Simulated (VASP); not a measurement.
# LiHF2 (R3m) in VASP: a series of runs

LiHF2 is run at these levels: LDA; tasks: single point.

Everything below comes from runs of VASP 6.6.1. Logs are shortened: lines on timing, memory, paths and dates and some standing lists are left out, and cuts for length are marked.

### 1 The cell of the first run

The structure is trigonal, space group R3m (No. 160). The conventional cell has a = 2.934 Å, b = 2.934 Å, c = 13.100 Å, α = 90.00°, β = 90.00°, γ = 120.00°. Li (site symmetry 3m) has 6 F at 1.99 to 2.07 Å and 3 H at 2.65 Å within 2.7 Å. H (site symmetry 3m) has 1 F at 0.85 Å within 1.2 Å. Within 1.2 Å of F (site symmetry 3m) lie 1 H at 0.85 Å. Within 1.7 Å of F (site symmetry 3m) lie 1 H at 1.28 Å.

### 2 Single point, LDA (shortest bond scaled by 0.75)

INCAR

```
SYSTEM = LiHF2
ALGO     = Normal         ! electronic algorithm
EDIFF    = 1E-6           ! SCF threshold, eV
ENCUT    = 520            ! plane-wave cutoff, eV
ISIF     = 2              ! what is computed and relaxed
ISMEAR   = -1             ! smearing method
LASPH    = .True.         ! aspherical terms in the spheres
LCHARG   = .False.        ! write CHGCAR
LREAL    = .False.        ! projectors in reciprocal space
LWAVE    = .False.        ! write WAVECAR
NBANDS   = 17             ! bands
NELM     = 60             ! most SCF steps
PREC     = Accurate       ! precision mode
SIGMA    = 0.03           ! smearing width, eV
```

KPOINTS

```
k-points
0
Gamma
  8 8 8
  0 0 0
```

POSCAR

```
LiHF2
1.0
    1.4669835874      0.8469633691      4.3666887241
   -1.4669835874      0.8469633691      4.3666887241
    0.0000000000     -1.6939267382      4.3666887241
Li H F
1 1 2
Direct
    0.0000000000      0.0000000000      0.0000000000
    0.4891627350      0.4891627350      0.4891627350
    0.4241391450      0.4241391450      0.4241391450
    0.5866981200      0.5866981200      0.5866981200
```

Potentials or basis: VASP PAW LDA potentials, release 64 (Li_sv, H, F).

Launch:

```bash
cat potpaw_LDA.64/Li_sv/POTCAR potpaw_LDA.64/H/POTCAR potpaw_LDA.64/F/POTCAR > POTCAR
mpirun -np 1 vasp_std > vasp.out
```

OUTCAR:

```text
SYSTEM = LiHF2
   EDIFF = 1E-6
   ENCUT = 520
   ISIF = 2
   ISMEAR = -1
   LASPH = .True.
   LREAL = .False.
   NELM = 60
   PREC = Accurate

 ion  position               nearest neighbor table
   1  0.000  0.000  0.000-   4 1.99   4 1.99   4 1.99   3 2.07   3 2.07   3 2.07
   2  0.489  0.489  0.489-   3 0.85   4 1.28
   3  0.424  0.424  0.424-   2 0.85   1 2.07   1 2.07   1 2.07
   4  0.587  0.587  0.587-   2 1.28   1 1.99   1 1.99   1 1.99

  LATTYP: Found a trigonal (rhomboedric) cell.
 ALAT       =     4.6837333621
 COS(alpha) =     0.8038012759

  Lattice vectors:

 A1 = (   1.4669835874,   0.8469633691,   4.3666887241)
 A2 = (  -1.4669835874,   0.8469633691,   4.3666887241)
 A3 = (   0.0000000000,  -1.6939267382,   4.3666887241)

Analysis of symmetry for initial positions (statically):
=====================================================================
 Subroutine PRICEL returns:
 Original cell was already a primitive cell.

 Routine SETGRP: Setting up the symmetry group for a
 trigonal (rhombohedral) supercell.

 Subroutine GETGRP returns: Found  6 space group operations
 (whereof  6 operations were pure point group operations)
 out of a pool of 12 trial point group operations.

The static configuration has the point symmetry C_3v.

Analysis of symmetry for dynamics (positions and initial velocities):
=====================================================================
 Subroutine PRICEL returns:
 Original cell was already a primitive cell.

 Routine SETGRP: Setting up the symmetry group for a
 trigonal (rhombohedral) supercell.

 Subroutine GETGRP returns: Found  6 space group operations
 (whereof  6 operations were pure point group operations)
 out of a pool of 12 trial point group operations.

The dynamic configuration has the point symmetry C_3v.

 Subroutine INISYM returns: Found  6 space group operations
 (whereof  6 operations are pure point group operations),
 and found     1 'primitive' translations

----------------------------------------------------------------------------------------

                                     Primitive cell

  volume of cell :      32.5532

  direct lattice vectors                    reciprocal lattice vectors
     1.466983587  0.846963369  4.366688724     0.340835442  0.196781434  0.076335492
    -1.466983587  0.846963369  4.366688724    -0.340835442  0.196781434  0.076335492
     0.000000000 -1.693926738  4.366688724     0.000000000 -0.393562869  0.076335492

  length of vectors
     4.683733362  4.683733362  4.683733362     0.400897542  0.400897542  0.400897542

  position of ions in fractional coordinates (direct lattice)
     0.000000000  0.000000000  0.000000000
     0.489162735  0.489162735  0.489162735
     0.424139145  0.424139145  0.424139145
     0.586698120  0.586698120  0.586698120

  ion indices of the primitive-cell ions
   primitive index   ion index
                 1           1
                 2           2
                 3           3
                 4           4

----------------------------------------------------------------------------------------

 KPOINTS: k-points

Automatic generation of k-mesh.
 Grid dimensions read from file:
 generate k-points for:    8    8    8

 Generating k-lattice:

  Cartesian coordinates                     Fractional coordinates (reciprocal lattice)
     0.042604430  0.024597679  0.009541937     0.125000000  0.000000000  0.000000000
    -0.042604430  0.024597679  0.009541937     0.000000000  0.125000000  0.000000000
     0.000000000 -0.049195359  0.009541937     0.000000000  0.000000000  0.125000000

  Length of vectors
     0.050112193  0.050112193  0.050112193

  Shift w.r.t. Gamma in fractional coordinates (k-lattice)
     0.000000000  0.000000000  0.000000000

 Subroutine IBZKPT returns following result:
 ===========================================

 Found     65 irreducible k-points:

 Following reciprocal coordinates:
            Coordinates               Weight
  0.000000  0.000000  0.000000      1.000000
  0.125000 -0.000000  0.000000      6.000000
  0.250000 -0.000000  0.000000      6.000000
  0.375000 -0.000000  0.000000      6.000000
  0.500000 -0.000000  0.000000      3.000000
  0.125000  0.125000  0.000000      6.000000
[... 16 lines left out ...]
  0.250000  0.125000  0.125000      6.000000
  0.375000  0.125000  0.125000      6.000000
 [... further k-points ...]
   k-points           NKPTS =     65   k-points in BZ     NKDIM =     65   number of bands    NBANDS=     17
   number of dos      NEDOS =    301   number of ions     NIONS =      4
   total plane-waves  NPLWV =  46656
   dimension x,y,z NGX =    36 NGY =   36 NGZ =   36
   dimension x,y,z NGXF=    72 NGYF=   72 NGZF=   72
   ions per type =               1   1   2
   NGX,Y,Z   is equivalent  to a cutoff of  12.78, 12.78, 12.78 a.u.
   NGXF,Y,Z  is equivalent  to a cutoff of  25.56, 25.56, 25.56 a.u.
 SYSTEM =  LiHF2
   PREC   = accura    normal or accurate (medium, high low for compatibility)
   ISTART =      0    job   : 0-new  1-cont  2-samecut
   ICHARG =      2    charge: 1-file 2-atom 10-const
   ISPIN  =      1    spin polarized calculation?
   LNONCOLLINEAR =      F non collinear calculations
   LSORBIT =      F    spin-orbit coupling
   LASPH  =      T    aspherical Exc in radial PAW
   ENCUT  =  520.0 eV  38.22 Ry    6.18 a.u.   8.71  8.71  8.71*2*pi/ulx,y,z
   NELM   =     60;   NELMIN=  2; NELMDL= -5     # of ELM steps
   EDIFF  = 0.1E-05   stopping-criterion for ELM
   LREAL  =      F    real-space projection
   EDIFFG = 0.1E-04   stopping-criterion for IOM
   NSW    =      0    number of steps for IOM
   IBRION =     -1    ionic relax: 0-MD 1-quasi-New 2-CG
   NFREE  =      0    steps in history (QN), initial steepest desc. (CG)
   ISIF   =      2    stress and relaxation
   ISYM   =      2    0-nonsym 1-usesym 2-fastsym
   POTIM  = 0.5000    time-step for ionic-motion
   TEBEG  =    0.0;   TEEND  =   0.0 temperature during run
   PSTRESS=    0.0 pullay stress
   NELECT =      18.0000    total number of electrons
   NUPDOWN=      -1.0000    fix difference up-down
   EMIN   =  10.00;   EMAX   =-10.00  energy-range for DOS
   EFERMI =   0.00;   METHOD = LEGACY
   ISMEAR =    -1;   SIGMA  =   0.03  broadening in eV -4-tet -1-fermi 0-gaus
   EFERMI_NEDOS =   21; number of points for ismear=-14 and -15
   IALGO  =     38    algorithm
   IMIX   =      4    mixing-type and parameters
     AMIX     =   0.40;   BMIX     =  1.00
     AMIX_MAG =   1.60;   BMIX_MAG =  1.00
  volume/ion in A,a.u.               =       8.14        54.92
  Fermi-wavevector in a.u.,A,eV,Ry     =   1.343697  2.539218 24.565598  1.805520
  Thomas-Fermi vector in A             =   2.471750
   LORBIT       =      0    0 simple, 1 ext, 2 COOP (PROOUT), +10 PAW based schemes
   GGA     = CA    functional components
   LHFCALC =     F    Hartree Fock is set to
   AEXX    =    0.0000 exact exchange contribution
   IVDW    =     0    specifies the selected vdW correction
   LEPSILON=     F    determine dielectric tensor
   LRPA    =     F    only Hartree local field effects (RPA)
 non-spin polarized calculation
  energy-cutoff  :      520.00
  volume of cell :       32.55
 maximum number of plane-waves:       904
   NGX = 17   NGY = 17   NGZ = 17

 number of electron      18.0000001 magnetization

 Free energy of the ion-electron system (eV)
  ---------------------------------------------------
  ext. energy  EPLUGINS =         0.00000000
  ---------------------------------------------------
  free energy    TOTEN  =       -18.74409653 eV

  energy without entropy =      -18.74409653  energy(sigma->0) =      -18.74409653

 E-fermi :  -1.3712     XC(G=0):  -9.9318

 val. band max:       -2.1311279634   @ k =   0.5000   0.5000   0.5000
 cond. band min:       5.3195176898   @ k =   0.0000   0.0000   0.0000
 fundamental gap:      7.4506456532
 Fermi energy:        -1.3711796558

 k-point     1 :       0.0000    0.0000    0.0000
  band No.  band energies     occupation
      1     -42.4442      2.00000
      2     -25.7045      2.00000
      3     -21.3774      2.00000
      4      -9.7960      2.00000
      5      -4.4997      2.00000
      6      -4.4997      2.00000
[... 9 lines left out ...]
     16      20.6508      0.00000
     17      20.6508      0.00000

 k-point     2 :       0.1250   -0.0000    0.0000
  band No.  band energies     occupation
      1     -42.4394      2.00000
      2     -25.6687      2.00000
      3     -21.3432      2.00000
      4      -9.7404      2.00000
      5      -4.7927      2.00000
      6      -4.5514      2.00000
[... 9 lines left out ...]
     16      18.9869      0.00000
     17      20.8537      0.00000

 k-point     3 :       0.2500   -0.0000    0.0000
  band No.  band energies     occupation
      1     -42.4278      2.00000
      2     -25.5796      2.00000
      3     -21.2591      2.00000
      4      -9.6031      2.00000
      5      -5.4498      2.00000
      6      -4.6734      2.00000
[... 9 lines left out ...]
     16      19.0408      0.00000
     17      21.1197      0.00000

 k-point     4 :       0.3750   -0.0000    0.0000
  band No.  band energies     occupation
      1     -42.4161      2.00000
      2     -25.4886      2.00000
      3     -21.1725      2.00000
      4      -9.4616      2.00000
      5      -6.0517      2.00000
      6      -4.7915      2.00000
[... 9 lines left out ...]
     16      18.5168      0.00000
     17      19.7366      0.00000
[... 343 lines left out ...]
      1     -42.4442      2.00000
      2     -25.6990      2.00000
      3     -21.3973      2.00000
      4      -9.7053      2.00000
      5      -4.5038      2.00000
      6      -4.5038      2.00000
[... 9 lines left out ...]
     16      20.8933      0.00000
     17      20.8933      0.00000

 k-point    23 :       0.2500    0.1250    0.1250
  band No.  band energies     occupation
      1     -42.4394      2.00000
      2     -25.6596      2.00000
      3     -21.3730      2.00000
      4      -9.6020      2.00000
      5      -4.8212      2.00000
      6      -4.5493      2.00000
[... 9 lines left out ...]
     16      18.9634      0.00000
     17      20.8530      0.00000

 k-point    24 :       0.3750    0.1250    0.1250
  band No.  band energies     occupation
      1     -42.4277      2.00000
      2     -25.5699      2.00000
      3     -21.2906      2.00000
      4      -9.4552      2.00000
      5      -5.5006      2.00000
      6      -4.6715      2.00000
[... 9 lines left out ...]
     16      19.0389      0.00000
     17      20.1045      0.00000

 [... further k-points ...]

------------------------ aborting loop because EDIFF is reached ----------------------------------------

  FORCE on cell =-STRESS in cart. coord.  units (eV):
  Direction    XX          YY          ZZ          XY          YZ          ZX
  --------------------------------------------------------------------------------------
  -------------------------------------------------------------------------------------
  Total       -0.7267324     -0.7267324     10.9961709      0.0000000     -0.0000000      0.0000000
  in kB      -35.7677594    -35.7677594    541.2011290      0.0000000     -0.0000000      0.0000000
  external PRESSURE =     156.5552034 kB  Pullay stress =       0.0000000 kB

 VOLUME and BASIS-vectors are now :
 -----------------------------------------------------------------------------
  energy-cutoff  :      520.00
  volume of cell :       32.55
      direct lattice vectors                 reciprocal lattice vectors
     1.466983587  0.846963369  4.366688724     0.340835442  0.196781434  0.076335492
    -1.466983587  0.846963369  4.366688724    -0.340835442  0.196781434  0.076335492
     0.000000000 -1.693926738  4.366688724     0.000000000 -0.393562869  0.076335492

 POSITION                                       TOTAL-FORCE (eV/Angst)
 -----------------------------------------------------------------------------------
      0.00000      0.00000      0.00000         0.000000     -0.000000     -0.657579
      0.00000      0.00000      6.40806         0.000000      0.000000     10.611538
      0.00000      0.00000      5.55625         0.000000     -0.000000    -12.238990
      0.00000      0.00000      7.68578         0.000000     -0.000000      2.285031
 -----------------------------------------------------------------------------------
    total drift:                                0.000000      0.000000     -0.003463

  FREE ENERGIE OF THE ION-ELECTRON SYSTEM (eV)
  ---------------------------------------------------
  free  energy   TOTEN  =       -18.7440965313 eV

  energy  without entropy=      -18.7440965313  energy(sigma->0) =      -18.74409653
```

Run time: 49 s. Hardware: 1 thread of Intel Xeon Platinum 8259CL at 2.50GHz (Skylake/Cascade Lake), shared host; peak memory 0.17 GiB.

Results:

| Quantity | Value |
| --- | --- |
| Free energy | -18.7441 eV |
| Largest force | 12.239 eV/Å |
| Band gap on the k mesh | 7.45 eV (least direct gap 7.49 eV) |

Forces on the atoms (eV/Å):
```
Li    0.000   0.000  -0.658
H     0.000   0.000  10.612
F     0.000   0.000 -12.239
F     0.000   0.000   2.285
```

Caveat: the cell differs from its parent crystal (shortest bond scaled by 0.75); the cutoff is under 1.25 times the usual one of these potentials, so pressure, stress and relaxed cells hold a basis-set (Pulay) error; forces of over 1 eV/Å act on the atoms, so gaps and moduli don't describe the material at rest. A k mesh can miss the band edges.

### 3 Single point, LDA (shortest bond scaled by 0.7)

INCAR

```
PREC = Accurate
ENCUT = 520
EDIFF = 1E-6
ISMEAR = -1
SIGMA = 0.03
LREAL = F
LASPH = T
NELM = 100
ALGO = Normal
ISIF = 2
LWAVE = F
LCHARG = F
GGA = CA
NBANDS = 17
```

KPOINTS

```
Automatic mesh
0
Gamma
  8 8 8
```

POSCAR

```
LiHF2
1.0
    1.4669835874      0.8469633691      4.3666887241
   -1.4669835874      0.8469633691      4.3666887241
    0.0000000000     -1.6939267382      4.3666887241
Li H F
1 1 2
Direct
    0.0000000000      0.0000000000      0.0000000000
    0.4869952820      0.4869952820      0.4869952820
    0.4263065980      0.4263065980      0.4263065980
    0.5866981200      0.5866981200      0.5866981200
```

Potentials or basis: VASP PAW LDA potentials, release 64 (Li_sv, H, F).

Launch:

```bash
cat potpaw_LDA.64/Li_sv/POTCAR potpaw_LDA.64/H/POTCAR potpaw_LDA.64/F/POTCAR > POTCAR
mpirun -np 1 vasp_std > vasp.out
```

OUTCAR:

```text
PREC = Accurate
   ENCUT = 520
   EDIFF = 1E-6
   ISMEAR = -1
   LREAL = F
   LASPH = T
   NELM = 100
   ISIF = 2
   GGA = CA

 ion  position               nearest neighbor table
   1  0.000  0.000  0.000-   4 1.99   4 1.99   4 1.99   3 2.09   3 2.09   3 2.09
   2  0.487  0.487  0.487-   3 0.80   4 1.31
   3  0.426  0.426  0.426-   2 0.80   1 2.09   1 2.09   1 2.09
   4  0.587  0.587  0.587-   2 1.31   1 1.99   1 1.99   1 1.99

  LATTYP: Found a trigonal (rhomboedric) cell.
[... 677 lines left out ...]
  FORCE on cell =-STRESS in cart. coord.  units (eV):
  Direction    XX          YY          ZZ          XY          YZ          ZX
  --------------------------------------------------------------------------------------
  -------------------------------------------------------------------------------------
  Total       -0.7519307     -0.7519307     16.7141159      0.0000000     -0.0000000      0.0000000
  in kB      -37.0079493    -37.0079493    822.6225753      0.0000000     -0.0000000      0.0000000
  external PRESSURE =     249.5355589 kB  Pullay stress =       0.0000000 kB

 VOLUME and BASIS-vectors are now :
 -----------------------------------------------------------------------------
  energy-cutoff  :      520.00
  volume of cell :       32.55
      direct lattice vectors                 reciprocal lattice vectors
     1.466983587  0.846963369  4.366688724     0.340835442  0.196781434  0.076335492
    -1.466983587  0.846963369  4.366688724    -0.340835442  0.196781434  0.076335492
     0.000000000 -1.693926738  4.366688724     0.000000000 -0.393562869  0.076335492

 POSITION                                       TOTAL-FORCE (eV/Angst)
 -----------------------------------------------------------------------------------
      0.00000      0.00000      0.00000         0.000000     -0.000000     -0.775115
      0.00000      0.00000      6.37967         0.000000     -0.000000     17.981352
      0.00000      0.00000      5.58464         0.000000     -0.000000    -19.915395
      0.00000      0.00000      7.68578         0.000000      0.000000      2.709157
 -----------------------------------------------------------------------------------
    total drift:                                0.000000      0.000000     -0.001362

  FREE ENERGIE OF THE ION-ELECTRON SYSTEM (eV)
  ---------------------------------------------------
  free  energy   TOTEN  =       -17.8981976106 eV

  energy  without entropy=      -17.8981976105  energy(sigma->0) =      -17.89819761
```

OSZICAR:

```text
N       E                     dE             d eps       ncg     rms          rms(c)
DAV:   1     0.797772044402E+02    0.79777E+02   -0.96599E+03  2218   0.104E+03
DAV:   2    -0.159641570360E+02   -0.95741E+02   -0.92873E+02  2770   0.253E+02
DAV:   3    -0.193420952628E+02   -0.33779E+01   -0.33599E+01  2811   0.438E+01
DAV:   4    -0.194148026536E+02   -0.72707E-01   -0.72661E-01  2683   0.715E+00
DAV:   5    -0.194167008214E+02   -0.18982E-02   -0.18981E-02  2679   0.956E-01    0.741E+00
DAV:   6    -0.180195692322E+02    0.13971E+01   -0.29664E+00  2312   0.146E+01    0.240E+00
DAV:   7    -0.179392874128E+02    0.80282E-01   -0.92623E-02  2714   0.263E+00    0.147E+00
DAV:   8    -0.178981945863E+02    0.41093E-01   -0.40799E-02  2501   0.200E+00    0.148E-01
DAV:   9    -0.178981831092E+02    0.11477E-04   -0.26806E-03  2696   0.444E-01    0.992E-02
DAV:  10    -0.178982095856E+02   -0.26476E-04   -0.34230E-04  2655   0.174E-01    0.256E-02
DAV:  11    -0.178981998121E+02    0.97734E-05   -0.38071E-05  2872   0.661E-02    0.119E-02
DAV:  12    -0.178981977689E+02    0.20433E-05   -0.63845E-06  2816   0.253E-02    0.490E-03
DAV:  13    -0.178981976106E+02    0.15831E-06   -0.10376E-06  1824   0.108E-02
   1 F= -.17898198E+02 E0= -.17898198E+02  d E =-.383720E-10
```

Wall time 46 s (1 thread of Intel Xeon Platinum 8259CL at 2.50GHz (Skylake/Cascade Lake), shared host); peak memory 0.18 GiB.

Results:

```yaml
Free_energy: -17.8982 eV
Largest_force: 19.915 eV/Å
Band_gap_on_the_k_mesh: 7.29 eV (least direct gap 7.32 eV)
```

Forces on the atoms (eV/Å):
```
Li    0.000   0.000  -0.775
H     0.000   0.000  17.981
F     0.000   0.000 -19.915
F     0.000   0.000   2.709
```

Levels at points of the mesh, in eV from the valence-band top:
```csv
k point,band 6,band 7,band 8,band 9,band 10,band 11,band 12,band 13
"(0.00, 0.00, 0.00)",-2.79,-0.79,-0.03,-0.03,7.29,11.91,14.76,18.89
"(0.50, 0.00, 0.00)",-3.13,-1.80,-0.85,-0.48,10.73,13.24,14.38,15.96
"(0.50, 0.50, 0.00)",-3.21,-1.84,-1.25,-0.35,12.18,12.95,13.54,15.22
"(0.50, 0.50, 0.50)",-2.82,-1.76,0.00,0.00,7.97,10.77,17.62,18.49
```

Caveat: the cell differs from its parent crystal (shortest bond scaled by 0.7); the cutoff is under 1.25 times the usual one of these potentials, so pressure, stress and relaxed cells hold a basis-set (Pulay) error; forces of over 1 eV/Å act on the atoms, so gaps and moduli don't describe the material at rest. A k mesh can miss the band edges.
